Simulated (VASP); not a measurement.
# Ac (Im-3m) in VASP: single point with LDA

Aim: the single point of Ac with LDA.

All numbers are computed with VASP 6.6.1; they aren't measurements. Logs are shortened: lines on timing, memory, paths and dates and some standing lists are left out, and cuts for length are marked.

## Step 1: The cell of the first run

It takes space group Im-3m (No. 229, cubic). Conventional cell: a = 4.215 Å, b = 4.215 Å, c = 4.215 Å, α = 90.00°, β = 90.00°, γ = 90.00°. Within 4.8 Å of Ac (site symmetry m-3m) lie 14 Ac at 3.65 to 4.22 Å.

This isn't the form of Ac at room conditions, which is fcc.

## Step 2: Single point, LDA

INCAR reads:

```
SYSTEM = Ac
  ALGO = Normal
  EDIFF = 1E-6
  ENCUT = 500
  GGA_COMPAT = .False.
  ISIF = 2
  ISMEAR = -1
  LASPH = .True.
  LCHARG = .False.
  LMAXMIX = 6
  LREAL = .False.
  LWAVE = .False.
  NBANDS = 12
  NELM = 200
  PREC = Accurate
  SIGMA = 0.13605693000000002
```

KPOINTS reads:

```
k-points
0
Gamma
  11 11 11
  0 0 0
```

POSCAR reads:

```
Ac
1.0
   -2.1075502967      2.1075502967      2.1075502967
    2.1075502967     -2.1075502967      2.1075502967
    2.1075502967      2.1075502967     -2.1075502967
Ac
1
Direct
    0.0000000000      0.0000000000      0.0000000000
```

Potentials or basis: VASP PAW LDA potentials, release 64 (Ac).

On the command line:

```bash
$ cat potpaw_LDA.64/Ac/POTCAR > POTCAR
$ mpirun -np 1 vasp_std > vasp.out
```

OUTCAR:

```text
SYSTEM = Ac
   EDIFF = 1E-6
   ENCUT = 500
   ISIF = 2
   ISMEAR = -1
   LASPH = .True.
   LREAL = .False.
   NELM = 200
   PREC = Accurate

 ion  position               nearest neighbor table
   1  0.000  0.000  0.000-

  LATTYP: Found a body centered cubic cell.
 ALAT       =     4.2151005934

  Lattice vectors:

 A1 = (  -2.1075502967,   2.1075502967,   2.1075502967)
 A2 = (   2.1075502967,  -2.1075502967,   2.1075502967)
 A3 = (   2.1075502967,   2.1075502967,  -2.1075502967)

Analysis of symmetry for initial positions (statically):
=====================================================================
 Subroutine PRICEL returns:
 Original cell was already a primitive cell.

 Routine SETGRP: Setting up the symmetry group for a
 body centered cubic supercell.

 Subroutine GETGRP returns: Found 48 space group operations
 (whereof 48 operations were pure point group operations)
 out of a pool of 48 trial point group operations.

The static configuration has the point symmetry O_h .

Analysis of symmetry for dynamics (positions and initial velocities):
=====================================================================
 Subroutine PRICEL returns:
 Original cell was already a primitive cell.

 Routine SETGRP: Setting up the symmetry group for a
 body centered cubic supercell.

 Subroutine GETGRP returns: Found 48 space group operations
 (whereof 48 operations were pure point group operations)
 out of a pool of 48 trial point group operations.

The dynamic configuration has the point symmetry O_h .

 Subroutine INISYM returns: Found 48 space group operations
 (whereof 48 operations are pure point group operations),
 and found     1 'primitive' translations

----------------------------------------------------------------------------------------

                                     Primitive cell

  volume of cell :      37.4450

  direct lattice vectors                    reciprocal lattice vectors
    -2.107550297  2.107550297  2.107550297     0.000000000  0.237242262  0.237242262
     2.107550297 -2.107550297  2.107550297     0.237242262  0.000000000  0.237242262
     2.107550297  2.107550297 -2.107550297     0.237242262  0.237242262  0.000000000

  length of vectors
     3.650384193  3.650384193  3.650384193     0.335511225  0.335511225  0.335511225

  position of ions in fractional coordinates (direct lattice)
     0.000000000  0.000000000  0.000000000

  ion indices of the primitive-cell ions
   primitive index   ion index
                 1           1

----------------------------------------------------------------------------------------
[... 80 lines left out ...]
   PSTRESS=    0.0 pullay stress
   NELECT =      11.0000    total number of electrons
   NUPDOWN=      -1.0000    fix difference up-down
   EMIN   =  10.00;   EMAX   =-10.00  energy-range for DOS
   EFERMI =   0.00;   METHOD = LEGACY
   ISMEAR =    -1;   SIGMA  =   0.14  broadening in eV -4-tet -1-fermi 0-gaus
   EFERMI_NEDOS =   21; number of points for ismear=-14 and -15
   IALGO  =     38    algorithm
   IMIX   =      4    mixing-type and parameters
     AMIX     =   0.40;   BMIX     =  1.00
     AMIX_MAG =   1.60;   BMIX_MAG =  1.00
  volume/ion in A,a.u.               =      37.44       252.69
  Fermi-wavevector in a.u.,A,eV,Ry     =   1.088281  2.056553 16.114140  1.184356
  Thomas-Fermi vector in A             =   2.224459
   LORBIT       =      0    0 simple, 1 ext, 2 COOP (PROOUT), +10 PAW based schemes
   GGA     = CA    functional components
   LHFCALC =     F    Hartree Fock is set to
   AEXX    =    0.0000 exact exchange contribution
   IVDW    =     0    specifies the selected vdW correction
   LEPSILON=     F    determine dielectric tensor
   LRPA    =     F    only Hartree local field effects (RPA)
 non-spin polarized calculation
  energy-cutoff  :      500.00
  volume of cell :       37.44
 maximum number of plane-waves:       964
   NGX = 13   NGY = 13   NGZ = 13

 number of electron      10.9999999 magnetization

 Free energy of the ion-electron system (eV)
  ---------------------------------------------------
  ext. energy  EPLUGINS =         0.00000000
  ---------------------------------------------------
  free energy    TOTEN  =        -4.55266119 eV

  energy without entropy =       -4.42532673  energy(sigma->0) =       -4.48899396

 E-fermi :   7.4211     XC(G=0): -10.3585

 val. band max:        7.4071960478   @ k =   0.2727   0.1818   0.0000
 cond. band min:       7.4480778186   @ k =   0.2727   0.1818   0.1818
 fundamental gap:      0.0408817708
 Fermi energy:         7.4211165066

 k-point     1 :       0.0000    0.0000    0.0000
  band No.  band energies     occupation
      1     -27.8618      2.00000
      2      -6.6529      2.00000
      3      -6.6529      2.00000
      4      -6.6529      2.00000
      5       3.1840      2.00000
      6       9.1371      0.00001
      7       9.1371      0.00001
      8       9.1371      0.00001
      9      10.5230      0.00000
     10      10.5230      0.00000
     11      10.5230      0.00000
     12      11.7633      0.00000
[... 331 lines left out ...]
 k-point    24 :       0.3636    0.1818    0.0909
  band No.  band energies     occupation
      1     -27.6363      2.00000
      2      -8.4779      2.00000
      3      -7.6937      2.00000
      4      -7.0719      2.00000
      5       6.4396      1.99853
      6       7.4798      0.78749
      7       9.5179      0.00000
      8      11.1129      0.00000
      9      11.6108      0.00000
     10      12.0085      0.00000
     11      12.3065      0.00000
     12      12.9387      0.00000

 [... further k-points ...]

------------------------ aborting loop because EDIFF is reached ----------------------------------------

  FORCE on cell =-STRESS in cart. coord.  units (eV):
  Direction    XX          YY          ZZ          XY          YZ          ZX
  --------------------------------------------------------------------------------------
  -------------------------------------------------------------------------------------
  Total        0.8504736      0.8504736      0.8504736     -0.0000000      0.0000000     -0.0000000
  in kB       36.3896238     36.3896238     36.3896238     -0.0000000      0.0000000     -0.0000000
  external PRESSURE =      36.3896238 kB  Pullay stress =       0.0000000 kB

 VOLUME and BASIS-vectors are now :
 -----------------------------------------------------------------------------
  energy-cutoff  :      500.00
  volume of cell :       37.44
      direct lattice vectors                 reciprocal lattice vectors
    -2.107550297  2.107550297  2.107550297     0.000000000  0.237242262  0.237242262
     2.107550297 -2.107550297  2.107550297     0.237242262  0.000000000  0.237242262
     2.107550297  2.107550297 -2.107550297     0.237242262  0.237242262  0.000000000

 POSITION                                       TOTAL-FORCE (eV/Angst)
 -----------------------------------------------------------------------------------
      0.00000      0.00000      0.00000         0.000000     -0.000000      0.000000
 -----------------------------------------------------------------------------------
    total drift:                               -0.000000      0.000000     -0.000000

  FREE ENERGIE OF THE ION-ELECTRON SYSTEM (eV)
  ---------------------------------------------------
  free  energy   TOTEN  =        -4.5526611857 eV

  energy  without entropy=       -4.4253267283  energy(sigma->0) =       -4.48899396
```

stdout:

```text
POSCAR found type information on POSCAR Ac
 POSCAR found :  1 types and       1 ions
 scaLAPACK will be used
 LDA part: xc-table for (Slater(with rela. corr.)+CA(PZ))
 , standard interpolation
 POSCAR, INCAR and KPOINTS ok, starting setup
 FFT: planning ... GRIDC
 FFT: planning ... GRID_SOFT
 FFT: planning ... GRID
 WAVECAR not read
 entering main loop
```

Wall time 19 s (1 thread of Intel Xeon 8259CL, shared host); peak memory 0.17 GiB.

Results:

- Free energy: -4.5527 eV
- Pressure: 3.6 GPa
- Band gap on the k mesh: zero (an odd number of electrons rules out a gap without spin polarisation)

Caveat: the cell stands under pressure; spin-orbit coupling is left out, which moves the levels of the heavy elements.

The gap in the log of VASP goes by the Fermi energy; the results here count the filled bands.